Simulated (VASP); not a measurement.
Crystal: InSb.

```
CELL_PARAMETERS angstrom
0.00000 3.31901 3.31901
3.31901 0.00000 3.31901
3.31901 3.31901 0.00000
ATOMIC_POSITIONS crystal
In 0.00000 0.00000 0.00000
Sb 0.75000 0.75000 0.75000
```

Base run:

```yaml
Program: VASP 6.6.1
Functional: PBE
Potentials_or_basis: VASP PAW PBE potentials, release 64 (In_d, Sb)
Cutoff: 500 eV
k_mesh: 6 × 6 × 6
Occupations: gaussian, width 0.05 eV
Spin: no spin polarisation
```

Its results: band gap on the k mesh zero (filled and empty bands touch); pressure 0.0 GPa.

Task: The run is repeated on the same cell with these changes: functional from PBE to r2SCAN; cutoff from 500 eV to 550 eV; k mesh from 6 × 6 × 6 to 10 × 10 × 10. What comes out?

Result: Band gap on the k mesh zero (filled and empty bands touch); pressure -1.5 GPa.

Several settings changed at once.

Caveats: semilocal functionals underestimate gaps, and a narrow one can read as zero; spin-orbit coupling is left out, which moves the levels of the heavy elements; the PAW data sets were made with another functional, which shifts forces and pressure a little (at least some runs).

Wall time of the runs with 2 atoms in the input: PBE single point, 21 s; r2SCAN single point, 5.8 min. They ran on one MPI rank of Intel Xeon 8481C. Launch command: `mpirun -np 1 vasp_std > vasp.out`. Each time covers all that its run computed. The hosts were shared with other jobs, which can slow a run.
